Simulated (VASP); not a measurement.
# BaTe (Fm-3m) in VASP: a series of runs

BaTe is run at these levels: PBEsol; tasks: single point.

All numbers are computed with VASP 6.6.1; they aren't measurements. Logs are shortened: lines on timing, memory, paths and dates and some standing lists are left out, and cuts for length are marked.

### Step 1. The cell of the first run

It takes space group Fm-3m (No. 225, cubic). The conventional cell has a = 6.943 Å, b = 6.943 Å, c = 6.943 Å, α = 90.00°, β = 90.00°, γ = 90.00°. Ba (site symmetry m-3m) has 6 Te at 3.47 Å within 4.6 Å. Te (site symmetry m-3m) has 6 Ba at 3.47 Å within 4.6 Å.

### Step 2. Single point, PBEsol

INCAR reads:

```
ALGO = Normal
EDIFF = 1E-6
ENCUT = 520
GGA = PS
ISIF = 2
ISMEAR = 0
LASPH = T
LCHARG = F
LREAL = F
LWAVE = F
NBANDS = 15
NELM = 80
PREC = Accurate
SIGMA = 0.01
```

KPOINTS reads:

```
k-points
0
Gamma
  6 6 6
```

POSCAR reads:

```
BaTe
1.0
    0.0000000000      3.4713739228      3.4713739228
    3.4713739228      0.0000000000      3.4713739228
    3.4713739228      3.4713739228      0.0000000000
Ba Te
1 1
Direct
    0.0000000000      0.0000000000      0.0000000000
    0.5000000000      0.5000000000      0.5000000000
```

Potentials or basis: VASP PAW PBE potentials, release 64 (Ba_sv, Te).

Run with:

```console
> cat potpaw_PBE.64/Ba_sv/POTCAR potpaw_PBE.64/Te/POTCAR > POTCAR
> mpirun -np 1 vasp_std > vasp.out
```

OUTCAR:

```text
EDIFF = 1E-6
   ENCUT = 520
   GGA = PS
   ISIF = 2
   ISMEAR = 0
   LASPH = T
   LREAL = F
   NELM = 80
   PREC = Accurate

 ion  position               nearest neighbor table
   1  0.000  0.000  0.000-   2 3.47   2 3.47   2 3.47   2 3.47   2 3.47   2 3.47
   2  0.500  0.500  0.500-   1 3.47   1 3.47   1 3.47   1 3.47   1 3.47   1 3.47

  LATTYP: Found a face centered cubic cell.
 ALAT       =     6.9427478456

  Lattice vectors:

 A1 = (   0.0000000000,   3.4713739228,   3.4713739228)
 A2 = (   3.4713739228,   0.0000000000,   3.4713739228)
 A3 = (   3.4713739228,   3.4713739228,   0.0000000000)

Analysis of symmetry for initial positions (statically):
=====================================================================
 Subroutine PRICEL returns:
 Original cell was already a primitive cell.

 Routine SETGRP: Setting up the symmetry group for a
 face centered cubic supercell.

 Subroutine GETGRP returns: Found 48 space group operations
 (whereof 48 operations were pure point group operations)
 out of a pool of 48 trial point group operations.

The static configuration has the point symmetry O_h .

Analysis of symmetry for dynamics (positions and initial velocities):
=====================================================================
 Subroutine PRICEL returns:
 Original cell was already a primitive cell.

 Routine SETGRP: Setting up the symmetry group for a
 face centered cubic supercell.

 Subroutine GETGRP returns: Found 48 space group operations
 (whereof 48 operations were pure point group operations)
 out of a pool of 48 trial point group operations.

The dynamic configuration has the point symmetry O_h .

 Subroutine INISYM returns: Found 48 space group operations
 (whereof 48 operations are pure point group operations),
 and found     1 'primitive' translations

----------------------------------------------------------------------------------------

                                     Primitive cell

  volume of cell :      83.6631

  direct lattice vectors                    reciprocal lattice vectors
     0.000000000  3.471373923  3.471373923    -0.144035189  0.144035189  0.144035189
     3.471373923  0.000000000  3.471373923     0.144035189 -0.144035189  0.144035189
     3.471373923  3.471373923  0.000000000     0.144035189  0.144035189 -0.144035189

  length of vectors
     4.909264082  4.909264082  4.909264082     0.249476266  0.249476266  0.249476266

  position of ions in fractional coordinates (direct lattice)
     0.000000000  0.000000000  0.000000000
[... 79 lines left out ...]
   PSTRESS=    0.0 pullay stress
   NELECT =      16.0000    total number of electrons
   NUPDOWN=      -1.0000    fix difference up-down
   EMIN   =  10.00;   EMAX   =-10.00  energy-range for DOS
   EFERMI =   0.00;   METHOD = LEGACY
   ISMEAR =     0;   SIGMA  =   0.01  broadening in eV -4-tet -1-fermi 0-gaus
   EFERMI_NEDOS =   21; number of points for ismear=-14 and -15
   IALGO  =     38    algorithm
   IMIX   =      4    mixing-type and parameters
     AMIX     =   0.40;   BMIX     =  1.00
     AMIX_MAG =   1.60;   BMIX_MAG =  1.00
  volume/ion in A,a.u.               =      41.83       282.29
  Fermi-wavevector in a.u.,A,eV,Ry     =   0.943199  1.782388 12.104080  0.889625
  Thomas-Fermi vector in A             =   2.070883
   LORBIT       =      0    0 simple, 1 ext, 2 COOP (PROOUT), +10 PAW based schemes
   GGA     = PS    functional components
   LHFCALC =     F    Hartree Fock is set to
   AEXX    =    0.0000 exact exchange contribution
   IVDW    =     0    specifies the selected vdW correction
   LEPSILON=     F    determine dielectric tensor
   LRPA    =     F    only Hartree local field effects (RPA)
 non-spin polarized calculation
 Gauss-broadening in eV      SIGMA  =   0.01
  energy-cutoff  :      520.00
  volume of cell :       83.66
 maximum number of plane-waves:      2285
 NGX is ok and might be reduce to    40

 number of electron      16.0000000 magnetization

 Free energy of the ion-electron system (eV)
  ---------------------------------------------------
  ext. energy  EPLUGINS =         0.00000000
  ---------------------------------------------------
  free energy    TOTEN  =        -9.19023013 eV

  energy without entropy =       -9.19023013  energy(sigma->0) =       -9.19023013

 E-fermi :   2.3957     XC(G=0):  -8.5096

 val. band max:        2.3114759137   @ k =   0.0000   0.0000   0.0000
 cond. band min:       3.6845386141   @ k =   0.5000   0.5000   0.0000
 fundamental gap:      1.3730627003
 Fermi energy:         2.3956837335

 k-point     1 :       0.0000    0.0000    0.0000
  band No.  band energies     occupation
      1     -24.6085      2.00000
      2      -9.7531      2.00000
      3      -9.7531      2.00000
      4      -9.7531      2.00000
      5      -7.3238      2.00000
      6       2.3115      2.00000
      7       2.3115      2.00000
      8       2.3115      2.00000
      9       5.1586      0.00000
     10       5.1586      0.00000
     11       5.1586      0.00000
     12       5.1602      0.00000
     13       5.8308      0.00000
     14       5.8308      0.00000
[... 257 lines left out ...]
      2      -9.9561      2.00000
      3      -9.9117      2.00000
      4      -9.8844      2.00000
      5      -6.9297      2.00000
      6       1.1705      2.00000
      7       1.2142      2.00000
      8       1.5251      2.00000
      9       4.7734      0.00000
     10       6.8346      0.00000
     11       7.0299      0.00000
     12       7.6656      0.00000
     13       8.1246      0.00000
     14       8.8819      0.00000
     15      10.4407      0.00000

------------------------ aborting loop because EDIFF is reached ----------------------------------------

  FORCE on cell =-STRESS in cart. coord.  units (eV):
  Direction    XX          YY          ZZ          XY          YZ          ZX
  --------------------------------------------------------------------------------------
  -------------------------------------------------------------------------------------
  Total        0.1948073      0.1948073      0.1948073      0.0000000      0.0000000     -0.0000000
  in kB        3.7306259      3.7306259      3.7306259      0.0000000      0.0000000     -0.0000000
  external PRESSURE =       3.7306259 kB  Pullay stress =       0.0000000 kB

 VOLUME and BASIS-vectors are now :
 -----------------------------------------------------------------------------
  energy-cutoff  :      520.00
  volume of cell :       83.66
      direct lattice vectors                 reciprocal lattice vectors
     0.000000000  3.471373923  3.471373923    -0.144035189  0.144035189  0.144035189
     3.471373923  0.000000000  3.471373923     0.144035189 -0.144035189  0.144035189
     3.471373923  3.471373923  0.000000000     0.144035189  0.144035189 -0.144035189

 POSITION                                       TOTAL-FORCE (eV/Angst)
 -----------------------------------------------------------------------------------
      0.00000      0.00000      0.00000         0.000000      0.000000     -0.000000
      3.47137      3.47137      3.47137        -0.000000     -0.000000      0.000000
 -----------------------------------------------------------------------------------
    total drift:                                0.000000     -0.000000     -0.000000

  FREE ENERGIE OF THE ION-ELECTRON SYSTEM (eV)
  ---------------------------------------------------
  free  energy   TOTEN  =        -9.1902301272 eV

  energy  without entropy=       -9.1902301272  energy(sigma->0) =       -9.19023013
```

OSZICAR:

```text
N       E                     dE             d eps       ncg     rms          rms(c)
DAV:   1     0.807194190277E+02    0.80719E+02   -0.61755E+03   480   0.883E+02
DAV:   2    -0.427623732070E+01   -0.84996E+02   -0.77475E+02   663   0.155E+02
DAV:   3    -0.918950282776E+01   -0.49133E+01   -0.48733E+01   630   0.388E+01
DAV:   4    -0.930351474942E+01   -0.11401E+00   -0.11398E+00   647   0.628E+00
DAV:   5    -0.930702474086E+01   -0.35100E-02   -0.35100E-02   649   0.818E-01    0.375E+00
DAV:   6    -0.919669567162E+01    0.11033E+00   -0.11018E-01   585   0.169E+00    0.244E+00
DAV:   7    -0.918793385554E+01    0.87618E-02   -0.85768E-02   606   0.157E+00    0.754E-01
DAV:   8    -0.918997481265E+01   -0.20410E-02   -0.10741E-02   515   0.599E-01    0.183E-01
DAV:   9    -0.919019436437E+01   -0.21955E-03   -0.66212E-04   599   0.163E-01    0.524E-02
DAV:  10    -0.919022326675E+01   -0.28902E-04   -0.15117E-04   585   0.781E-02    0.168E-02
DAV:  11    -0.919023290022E+01   -0.96335E-05   -0.30707E-05   593   0.304E-02    0.175E-02
DAV:  12    -0.919022974839E+01    0.31518E-05   -0.10095E-05   564   0.160E-02    0.983E-03
DAV:  13    -0.919023012720E+01   -0.37880E-06   -0.56761E-07   338   0.492E-03
   1 F= -.91902301E+01 E0= -.91902301E+01  d E =-.125442E-34
```

It took 12 s on 1 thread of Intel Xeon 6975P-C (Granite Rapids), shared host; peak memory 0.24 GiB.

Results:

```
Free energy            : -9.1902 eV
Pressure               : 0.4 GPa
Band gap on the k mesh : 1.37 eV (least direct gap 1.76 eV)
```

Caveat: the PAW data sets were made with another functional, which shifts forces and pressure a little; spin-orbit coupling is left out, which moves the levels of the heavy elements. A k mesh can miss the band edges.

### Step 3. Single point, PBEsol

INCAR reads:

```
SYSTEM = BaTe
ALGO = Normal ; EDIFF = 1E-6
ENCUT = 520 ; GGA = PS
ISIF = 2 ; ISMEAR = -1
LASPH = .True. ; LCHARG = .True.
LELF = .True. ; LREAL = .False.
LVHAR = .True. ; LWAVE = .False.
NBANDS = 15 ; NELM = 80
PREC = Accurate ; SIGMA = 0.05
```

KPOINTS reads:

```
k-points
0
Gamma
  10 10 10
  0 0 0
```

POSCAR is that of step 2.

Potentials or basis: VASP PAW PBE potentials, release 64 (Ba_sv, Te).

Run with:

```console
> cat potpaw_PBE.64/Ba_sv/POTCAR potpaw_PBE.64/Te/POTCAR > POTCAR
> mpirun -np 1 vasp_std > vasp.out
```

Wall time 31 s (1 thread of Intel Xeon 6975P-C (Granite Rapids), shared host); peak memory 0.26 GiB.

The run converged. Its results:

- Free energy: -9.1910 eV
- Pressure: 0.4 GPa
- Band gap on the k mesh: 1.37 eV (least direct gap 1.76 eV)

Levels at points of the mesh, in eV from the valence-band top:
```csv
k point,band 6,band 7,band 8,band 9,band 10,band 11
"(0.00, 0.00, 0.00)",0.00,0.00,0.00,2.85,2.85,2.85
"(0.50, 0.00, 0.00)",-2.35,-1.20,-1.20,4.11,4.76,4.90
"(0.50, 0.50, 0.00)",-1.16,-0.39,-0.39,1.37,4.45,4.64
```

Caveat: the PAW data sets were made with another functional, which shifts forces and pressure a little; spin-orbit coupling is left out, which moves the levels of the heavy elements.

### Step 4. Single point, PBEsol, non-collinear spin, zero start, spin-orbit coupling

This run uses another cell than the first one, of 41.21 Å³/atom.

INCAR reads:

```
SYSTEM = BaTe
PREC = Accurate ; ENCUT = 520
EDIFF = 1E-6 ; ISMEAR = 0
SIGMA = 0.01 ; LREAL = .FALSE.
LASPH = .TRUE. ; NELM = 150
ALGO = Normal ; ISIF = 2
LWAVE = .FALSE. ; LCHARG = .FALSE.
LNONCOLLINEAR = .TRUE. ; MAGMOM = 0 0 0 0 0 0
LORBIT = 11 ; LSORBIT = .TRUE.
GGA_COMPAT = .FALSE. ; LORBMOM = .TRUE.
GGA = PS ; NBANDS = 28
```

KPOINTS reads:

```
Automatic mesh
0
G
  6 6 6
  0 0 0
```

POSCAR reads:

```
BaTe
1.0
    0.0000000000      3.4540170532      3.4540170532
    3.4540170532      0.0000000000      3.4540170532
    3.4540170532      3.4540170532      0.0000000000
Ba Te
1 1
Direct
    0.0000000000      0.0000000000      0.0000000000
    0.5000000000      0.5000000000      0.5000000000
```

Run with:

```console
> cat potpaw_PBE.64/Ba_sv/POTCAR potpaw_PBE.64/Te/POTCAR > POTCAR
> mpirun -np 1 vasp_ncl > vasp.out
```

It took 42 s on 1 thread of Intel Xeon 6975P-C (Granite Rapids), shared host; peak memory 0.41 GiB.

It converged, with:

| Item | Value |
| --- | --- |
| Free energy | -9.4779 eV |
| Pressure | 0.9 GPa |
| Net moment | 0.00 μB per cell |
| Valence electrons inside the program's atomic spheres | Ba 7.89; Te 3.48 |

Moments on the atoms (μB; x, y, z):
```
Ba  0.00 0.00 0.00
Te  0.00 0.00 0.00
```

Caveat: the PAW data sets were made with another functional, which shifts forces and pressure a little.

### Step 5. Single point, PBEsol, non-collinear spin, zero start, spin-orbit coupling

INCAR reads:

```
SYSTEM = BaTe
  PREC = Accurate
  ENCUT = 520
  EDIFF = 1E-6
  ISMEAR = 0
  SIGMA = 0.01
  LREAL = .FALSE.
  LASPH = .TRUE.
  NELM = 150
  ALGO = Normal
  ISIF = 2
  LWAVE = .FALSE.
  LCHARG = .FALSE.
  LNONCOLLINEAR = .TRUE.
  MAGMOM = 0 0 0 0 0 0
  LORBIT = 11
  LSORBIT = .TRUE.
  GGA_COMPAT = .FALSE.
  LORBMOM = .TRUE.
  GGA = PS
  NBANDS = 28
```

KPOINTS is that of step 4.

POSCAR reads:

```
BaTe
1.0
    0.0000000000      3.4713739228      3.4713739228
    3.4713739228      0.0000000000      3.4713739228
    3.4713739228      3.4713739228      0.0000000000
Ba Te
1 1
Direct
    0.0000000000      0.0000000000      0.0000000000
    0.5000000000      0.5000000000      0.5000000000
```

Run with:

```console
> cat potpaw_PBE.64/Ba_sv/POTCAR potpaw_PBE.64/Te/POTCAR > POTCAR
> mpirun -np 1 vasp_ncl > vasp.out
```

It took 73 s on 1 thread of Intel Xeon 6975P-C (Granite Rapids), shared host; peak memory 0.49 GiB.

The run converged. Its results:

```yaml
Free_energy: -9.4827 eV
Pressure: 0.4 GPa
Net_moment: 0.00 μB per cell
Valence_electrons_inside_the_program's_atomic_spheres: Ba 7.89; Te 3.47
```

Moments on the atoms (μB; x, y, z):
```
Ba  0.00 0.00 0.00
Te  0.00 0.00 0.00
```

Caveat: the PAW data sets were made with another functional, which shifts forces and pressure a little.

### Step 6. Single point, PBEsol, non-collinear spin, zero start, spin-orbit coupling

INCAR reads:

```
  ALGO = Normal
  EDIFF = 1E-6
  ENCUT = 520
  GGA = PS
  GGA_COMPAT = False
  ISIF = 2
  ISMEAR = 0
  LASPH = True
  LCHARG = True
  LORBIT = 11
  LORBMOM = True
  LREAL = False
  LSORBIT = True
  LVHAR = True
  LWAVE = False
  MAGMOM = 0 0 0 0 0 0
  NBANDS = 28
  NELM = 150
  PREC = Accurate
  SIGMA = 0.01
```

KPOINTS reads:

```
k-points
0
Gamma
  6 6 6
```

POSCAR is that of step 5.

Potentials or basis: VASP PAW PBE potentials, release 64 (Ba_sv, Te).

Run with:

```console
> cat potpaw_PBE.64/Ba_sv/POTCAR potpaw_PBE.64/Te/POTCAR > POTCAR
> mpirun -np 1 vasp_ncl > vasp.out
```

Run time: 68 s. Hardware: 1 thread of Intel Xeon 6975P-C (Granite Rapids), shared host; peak memory 0.49 GiB.

It converged, with:

* Free energy: -9.4827 eV
* Pressure: 0.4 GPa
* Net moment: 0.00 μB per cell
* Valence electrons inside the program's atomic spheres: Ba 7.89; Te 3.47

Moments on the atoms (μB; x, y, z):
```
Ba  0.00 0.00 0.00
Te  0.00 0.00 0.00
```

Caveat: the PAW data sets were made with another functional, which shifts forces and pressure a little.

### Step 7. Overview

```tsv
spin	cell	k mesh	smearing	gap on the mesh (eV)	pressure (GPa)	moment (μB)
off	a = 4.909 Å, angles 60.0°, 2 atoms	6 × 6 × 6	gaussian 0.01 eV	1.37	0.4	-
off	a = 4.909 Å, angles 60.0°, 2 atoms	10 × 10 × 10	fermi-dirac 0.05 eV	1.37	0.4	-
non-collinear, zero start, SOC	a = 4.885 Å, angles 60.0°, 2 atoms	6 × 6 × 6	gaussian 0.01 eV	-	0.9	0.00
non-collinear, zero start, SOC	a = 4.909 Å, angles 60.0°, 2 atoms	6 × 6 × 6	gaussian 0.01 eV	-	0.4	0.00
```

Alike in all rows: task single point; level PBEsol; potentials or basis VASP PAW PBE potentials, release 64 (Ba_sv, Te); cutoff (eV) 520.

Caveats: the PAW data sets were made with another functional, which shifts forces and pressure a little; spin-orbit coupling is left out, which moves the levels of the heavy elements (at least some runs).

Total energies depend on the potentials used, so only differences within one code and one set of settings carry meaning.
